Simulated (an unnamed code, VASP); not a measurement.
# Zr4Si3 in VASP and in the unnamed code

The input POSCAR:

```
Zr4Si3
1.0
   -3.2295483146      3.2295483146      3.2295483146
    3.2295483146     -3.2295483146      3.2295483146
    3.2295483146      3.2295483146     -3.2295483146
Zr Si
4 3
Direct
    0.6036003312      0.6036003312      0.6036003312
    0.0000000000      0.0000000000      0.3963996688
    0.0000000000      0.3963996688      0.0000000000
    0.3963996688      0.0000000000      0.0000000000
    0.0000000000      0.5000000000      0.5000000000
    0.5000000000      0.0000000000      0.5000000000
    0.5000000000      0.5000000000      0.0000000000
```

INCAR.step1

```
PREC = Accurate ; ENCUT = 550
ISMEAR = 0 ; SIGMA = 0.1
LREAL = F ; LASPH = T
NELM = 120 ; NBANDS = 39
GGA = PE ; ALGO = Normal
EDIFF = 1E-5 ; LWAVE = T
LCHARG = F ; GGA_COMPAT = F
```

INCAR.step2

```
PREC = Accurate ; ENCUT = 550
EDIFF = 1E-6 ; ISMEAR = 0
SIGMA = 0.1 ; LREAL = F
LASPH = T ; NELM = 120
ALGO = Normal ; ISIF = 2
LWAVE = F ; LCHARG = F
METAGGA = R2SCAN ; LMIXTAU = T
NBANDS = 39 ; ISTART = 1
GGA_COMPAT = F
```

The input KPOINTS:

```
regular mesh
0
Gamma
  8 8 8
```

Input for the unnamed code:

```yaml
crystal:
  lattice:
    - [-3.2295483146, 3.2295483146, 3.2295483146]
    - [3.2295483146, -3.2295483146, 3.2295483146]
    - [3.2295483146, 3.2295483146, -3.2295483146]
  atoms:
    - { symbol: Zr, position: [0.6036003312, 0.6036003312, 0.6036003312] }
    - { symbol: Zr, position: [0.0, 0.0, 0.3963996688] }
    - { symbol: Zr, position: [0.0, 0.3963996688, 0.0] }
    - { symbol: Zr, position: [0.3963996688, 0.0, 0.0] }
    - { symbol: Si, position: [0.0, 0.5, 0.5] }
    - { symbol: Si, position: [0.5, 0.0, 0.5] }
    - { symbol: Si, position: [0.5, 0.5, 0.0] }
basis:
  ecutwfc: 500
kpoints:
  mp_grid: { grid: [8, 8, 8] }
hamiltonian:
  xc: r2scan
scf:
  occupations: { method: gaussian, width: 0.1 }
output:
  forces: true
  stress: true
  eigenvalues: true
```

Alike in both runs: task single point; functional r2SCAN; k mesh 8 × 8 × 8; occupations gaussian, width 0.1 eV; no spin polarisation.

|  | VASP | unnamed code |
| --- | --- | --- |
| version | VASP 6.6.1 | unnamed code |
| potentials or method | VASP PAW PBE potentials, release 64 (Zr_sv, Si) | scalar-relativistic, plane waves, PAW |
| plane-wave cutoff (eV) | 550 | 500 |
| valence electrons in the cell | 60 | 60 |

VASP gave:

```
gap on the k mesh at the Fermi level (eV) : none
pressure (GPa)                            : -0.4
rms of the force components (eV/Å)        : 0.025
```

Task: What did the unnamed code give for the same quantities?

Result: gap on the k mesh at the Fermi level (eV): none; pressure (GPa): -0.4; rms of the force components (eV/Å): 0.024.

VASP's potentials were made for PBE, not for r2SCAN. Atom by atom the forces differ by 0.001 eV/Å (rms over components). A gap of «none» marks a metal or a gap that the smearing closes. With one functional, cell and mesh, what is left measures potentials, basis and numerics.

Cost of the runs:

- unnamed code: 18 s of wall time on 1 thread of an Intel Xeon Platinum 8488C (Sapphire Rapids), started by `dft run input.yaml --threads 1 --pin off --max-ram 2560MiB --backend cpu --events-out ev --progress --plain --runs-dir out`.

Each time is that of a single run on a shared host, so it is rough. A time includes anything else that the run computed. The unnamed code was a development build. These times show the scale of the cost.
